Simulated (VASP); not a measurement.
# CsHS (I4/m) in VASP: single point with PBE+D3(BJ)

Aim: the single point of CsHS with PBE+D3(BJ).

Program: VASP 6.6.1. These are calculated values, not measurements. Logs are shortened: lines on timing, memory, paths and dates and some standing lists are left out, and cuts for length are marked.

## Step 1: The cell of the first run

The structure is tetragonal, space group I4/m (No. 87). The conventional cell has a = 8.310 Å, b = 8.310 Å, c = 9.163 Å, α = 90.00°, β = 90.00°, γ = 90.00°. Within 4.2 Å of Cs (site symmetry -4) lie 4 H at 3.22 Å and 8 S at 3.69 to 3.76 Å and 4 Cs at 4.16 Å. Within 4.3 Å of Cs (site symmetry 4) lie 4 H at 3.25 Å and 8 S at 3.68 to 3.78 Å and 5 Cs at 4.16 to 4.27 Å. H (site symmetry m) has 1 S at 1.35 Å within 1.8 Å. Within 1.8 Å of S (site symmetry m) lie 1 H at 1.35 Å.

## Step 2: Single point, PBE+D3(BJ)

INCAR

```
SYSTEM = CsHS
  PREC = Accurate
  ENCUT = 500
  EDIFF = 1E-6
  ISMEAR = 0
  SIGMA = 0.1
  LREAL = .FALSE.
  LASPH = .TRUE.
  NELM = 120
  ALGO = Normal
  ISIF = 2
  LWAVE = .FALSE.
  LCHARG = .FALSE.
  GGA = PE
  IVDW = 12
  NBANDS = 44
  GGA_COMPAT = .FALSE.
```

KPOINTS

```
Automatic mesh
0
G
  4 4 4
  0 0 0
```

POSCAR

```
CsHS
1.0
   -4.1549614050      4.1549614050      4.5814441800
    4.1549614050     -4.1549614050      4.5814441800
    4.1549614050      4.1549614050     -4.5814441800
Cs H S
4 4 4
Direct
    0.2500000000      0.7500000000      0.5000000000
    0.2672089400      0.2672089400      0.0000000000
    0.7327910600      0.7327910600      0.0000000000
    0.7500000000      0.2500000000      0.5000000000
    0.0860789500      0.2418383600      0.3279173000
    0.2418383600      0.9139210500      0.1557594100
    0.7581616400      0.0860789500      0.8442405900
    0.9139210500      0.7581616400      0.6720827000
    0.2418012900      0.7513229000      0.9931241900
    0.2486771000      0.2418012900      0.4904783900
    0.7513229000      0.7581987100      0.5095216100
    0.7581987100      0.2486771000      0.0068758100
```

Potentials or basis: VASP PAW PBE potentials, release 64 (Cs_sv, H, S).

The run is started by

```bash
> cat potpaw_PBE.64/Cs_sv/POTCAR potpaw_PBE.64/H/POTCAR potpaw_PBE.64/S/POTCAR > POTCAR
> mpirun -np 1 vasp_std > vasp.out
```

OUTCAR:

```text
SYSTEM = CsHS
   PREC = Accurate
   ENCUT = 500
   EDIFF = 1E-6
   ISMEAR = 0
   LREAL = .FALSE.
   LASPH = .TRUE.
   NELM = 120
   ISIF = 2
   GGA = PE
   IVDW = 12
 IVDW          = 12

 ion  position               nearest neighbor table
   1  0.250  0.750  0.500-
   2  0.267  0.267  0.000-
   3  0.733  0.733  0.000-
   4  0.750  0.250  0.500-
   5  0.086  0.242  0.328-  10 1.35
   6  0.242  0.914  0.156-   9 1.35
   7  0.758  0.086  0.844-  12 1.35
   8  0.914  0.758  0.672-  11 1.35
   9  0.242  0.751  0.993-   6 1.35
  10  0.249  0.242  0.490-   5 1.35
  11  0.751  0.758  0.510-   8 1.35
  12  0.758  0.249  0.007-   7 1.35

  LATTYP: Found a body centered tetragonal cell.
 ALAT       =     8.3099228100
 C/A-ratio  =     1.1026442206

  Lattice vectors:

 A1 = (  -4.1549614050,   4.1549614050,   4.5814441800)
 A2 = (   4.1549614050,  -4.1549614050,   4.5814441800)
 A3 = (   4.1549614050,   4.1549614050,  -4.5814441800)

Analysis of symmetry for initial positions (statically):
=====================================================================
 Subroutine PRICEL returns:
 Original cell was already a primitive cell.

 Routine SETGRP: Setting up the symmetry group for a
 body centered tetragonal supercell.

 Subroutine GETGRP returns: Found  8 space group operations
 (whereof  8 operations were pure point group operations)
 out of a pool of 16 trial point group operations.

The static configuration has the point symmetry C_4h.

Analysis of symmetry for dynamics (positions and initial velocities):
=====================================================================
 Subroutine PRICEL returns:
 Original cell was already a primitive cell.

 Routine SETGRP: Setting up the symmetry group for a
 body centered tetragonal supercell.

 Subroutine GETGRP returns: Found  8 space group operations
 (whereof  8 operations were pure point group operations)
 out of a pool of 16 trial point group operations.

The dynamic configuration has the point symmetry C_4h.

 Subroutine INISYM returns: Found  8 space group operations
 (whereof  8 operations are pure point group operations),
 and found     1 'primitive' translations

[... 108 lines left out ...]
   NFREE  =      0    steps in history (QN), initial steepest desc. (CG)
   ISIF   =      2    stress and relaxation
   ISYM   =      2    0-nonsym 1-usesym 2-fastsym
   POTIM  = 0.5000    time-step for ionic-motion
   TEBEG  =    0.0;   TEEND  =   0.0 temperature during run
   PSTRESS=    0.0 pullay stress
   NELECT =      64.0000    total number of electrons
   NUPDOWN=      -1.0000    fix difference up-down
   EMIN   =  10.00;   EMAX   =-10.00  energy-range for DOS
   EFERMI =   0.00;   METHOD = LEGACY
   ISMEAR =     0;   SIGMA  =   0.10  broadening in eV -4-tet -1-fermi 0-gaus
   EFERMI_NEDOS =   21; number of points for ismear=-14 and -15
   IALGO  =     38    algorithm
   IMIX   =      4    mixing-type and parameters
     AMIX     =   0.40;   BMIX     =  1.00
     AMIX_MAG =   1.60;   BMIX_MAG =  1.00
  volume/ion in A,a.u.               =      26.36       177.91
  Fermi-wavevector in a.u.,A,eV,Ry     =   0.961028  1.816080 12.565998  0.923575
  Thomas-Fermi vector in A             =   2.090364
   LORBIT       =      0    0 simple, 1 ext, 2 COOP (PROOUT), +10 PAW based schemes
   GGA     = PE    functional components
   LHFCALC =     F    Hartree Fock is set to
   AEXX    =    0.0000 exact exchange contribution
   IVDW    =    12    specifies the selected vdW correction
   LEPSILON=     F    determine dielectric tensor
   LRPA    =     F    only Hartree local field effects (RPA)
 non-spin polarized calculation
 Gauss-broadening in eV      SIGMA  =   0.10
  energy-cutoff  :      500.00
  volume of cell :      316.37
 maximum number of plane-waves:      8068
   NGX = 27   NGY = 27   NGZ = 27

 number of electron      64.0000011 magnetization

 Free energy of the ion-electron system (eV)
  ---------------------------------------------------
  ext. energy  EPLUGINS =         0.00000000
  ---------------------------------------------------
  free energy    TOTEN  =       -42.85571265 eV

  energy without entropy =      -42.85571265  energy(sigma->0) =      -42.85571265

 E-fermi :   1.0828     XC(G=0):  -8.0783

 val. band max:        0.6645865211   @ k =   0.0000   0.0000   0.0000
 cond. band min:       4.1640509228   @ k =   0.0000   0.0000   0.0000
 fundamental gap:      3.4994644018
 Fermi energy:         1.0827955595

 k-point     1 :       0.0000    0.0000    0.0000
  band No.  band energies     occupation
      1     -20.0247      2.00000
      2     -19.9342      2.00000
      3     -19.9244      2.00000
      4     -19.8918      2.00000
      5     -10.9191      2.00000
      6     -10.7088      2.00000
[... 647 lines left out ...]
     43       7.5811      0.00000
     44       7.5988      0.00000

------------------------ aborting loop because EDIFF is reached ----------------------------------------

 Edisp (eV)   -1.98671

 E8    (eV) :    -0.9544

  FORCE on cell =-STRESS in cart. coord.  units (eV):
  Direction    XX          YY          ZZ          XY          YZ          ZX
  --------------------------------------------------------------------------------------
  -------------------------------------------------------------------------------------
  Total      -0.31746    -0.31746    -0.61499    -0.00000     0.00000     0.00000
  in kB      -1.60768    -1.60768    -3.11447    -0.00000     0.00000     0.00000
  external pressure =       -2.11 kB  Pullay stress =        0.00 kB

 VOLUME and BASIS-vectors are now :
 -----------------------------------------------------------------------------
  energy-cutoff  :      500.00
  volume of cell :      316.37
      direct lattice vectors                 reciprocal lattice vectors
    -4.154961405  4.154961405  4.581444180     0.000000000  0.120338061  0.109135893
     4.154961405 -4.154961405  4.581444180     0.120338061  0.000000000  0.109135893
     4.154961405  4.154961405 -4.581444180     0.120338061  0.120338061  0.000000000

 POSITION                                       TOTAL-FORCE (eV/Angst)
 -----------------------------------------------------------------------------------
      4.15496      0.00000      2.29072         0.000000     -0.000000      0.000000
      0.00000      0.00000      2.44841         0.000000     -0.000000      0.017878
      0.00000      0.00000      6.71448         0.000000     -0.000000     -0.017878
      0.00000      4.15496      2.29072         0.000000     -0.000000      0.000000
      2.00966      0.71531      0.00000        -0.006535     -0.239224     -0.000000
      3.43965     -2.14530      4.58144         0.239224     -0.006535      0.000000
      0.71531      6.30026      0.00000        -0.239224      0.006535     -0.000000
      2.14530      3.43965      4.58144         0.006535      0.239224      0.000000
      6.24344      2.00935     -0.00000        -0.241673     -0.024030     -0.000000
      2.00935      2.06649      0.00000        -0.024030      0.241673     -0.000000
      2.14561      2.08847      4.58144         0.024030     -0.241673      0.000000
     -2.08847      2.14561      4.58144         0.241673      0.024030      0.000000
 -----------------------------------------------------------------------------------
    total drift:                                0.000000      0.000000     -0.000000

  FREE ENERGIE OF THE ION-ELECTRON SYSTEM (eV)
  ---------------------------------------------------
  free  energy   TOTEN  =       -44.8424180827 eV

  energy  without entropy=      -44.8424180827  energy(sigma->0) =      -44.84241808
```

stdout:

```text
POSCAR found type information on POSCAR CsH S
 POSCAR found :  3 types and      12 ions
 scaLAPACK will be used
 LDA part: xc-table for (Slater+PW92), standard interpolation
 POSCAR, INCAR and KPOINTS ok, starting setup
 FFT: planning ... GRIDC
 FFT: planning ... GRID_SOFT
 FFT: planning ... GRID
 WAVECAR not read
 entering main loop
```

Wall time 4.4 min (1 thread of Intel Xeon 8481C, shared host); peak memory 0.45 GiB.

Results:

| Property | Result |
| --- | --- |
| Free energy | -44.8424 eV |
| Pressure | -0.2 GPa |
| Largest force | 0.243 eV/Å |
| Band gap on the k mesh | 3.50 eV |
| Dispersion energy per atom | -0.166 eV |

Forces in eV/Å, atoms in the order of the input:
```
Cs   0.000  0.000  0.000
Cs   0.000  0.000  0.018
Cs   0.000  0.000 -0.018
Cs   0.000  0.000  0.000
H   -0.007 -0.239  0.000
H    0.239 -0.007  0.000
H   -0.239  0.007  0.000
H    0.007  0.239  0.000
S   -0.242 -0.024  0.000
S   -0.024  0.242  0.000
S    0.024 -0.242  0.000
S    0.242  0.024  0.000
```

Caveat: spin-orbit coupling is left out, which moves the levels of the heavy elements. A k mesh can miss the band edges.
